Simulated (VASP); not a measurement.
TlAgS2:

```xyz
4
Lattice="4.1932 0.0000 0.0000 -2.0966 3.6315 0.0000 0.0000 0.0000 6.8103" Properties=species:S:1:pos:R:3 pbc="T T T"
Ag    0.0000    2.4210   -0.1641
Tl    2.0966    1.2105    3.5650
S     0.0000    2.4210    2.4616
S     2.0966    1.2105    6.0555
```

Base run:

```yaml
Program: VASP 6.6.1
Functional: PBE
Potentials_or_basis: VASP PAW PBE potentials, release 64 (Ag, Tl_d, S)
Cutoff: 500 eV
k_mesh: 6 × 6 × 4
Occupations: gaussian, width 0.05 eV
Spin: no spin polarisation
```

Its results: band gap on the k mesh zero (bands 18 and 19 overlap by 0.31 eV); pressure 1.5 GPa; largest force 0.182 eV/Å.

Task: After a change of settings the same cell gave: band gap on the k mesh zero (bands 18 and 19 overlap by 0.27 eV); pressure -0.1 GPa; largest force 0.018 eV/Å. Which change was it?
A. occupations from gaussian, width 0.05 eV to fermi-dirac, width 0.02 eV
B. k mesh from 6 × 6 × 4 to 2 × 2 × 2; occupations from gaussian, width 0.05 eV to fermi-dirac, width 0.02 eV
C. functional from PBE to r2SCAN; cutoff from 500 eV to 550 eV; occupations from gaussian, width 0.05 eV to fermi-dirac, width 0.02 eV

Result: C.

Caveats: spin-orbit coupling is left out, which moves the levels of the heavy elements; the PAW data sets were made with another functional, which shifts forces and pressure a little (at least some runs).

Wall time of the runs with 4 atoms in the input: PBE single point (3 runs), 24 to 59 s each on one MPI rank of Intel Xeon (Emerald Rapids); r2SCAN single point, 90 s on one MPI rank of Intel Xeon 8481C. Launch command: `mpirun -np 1 vasp_std > vasp.out`. This isn't a like-for-like benchmark. The hosts were shared, so the times are rough.
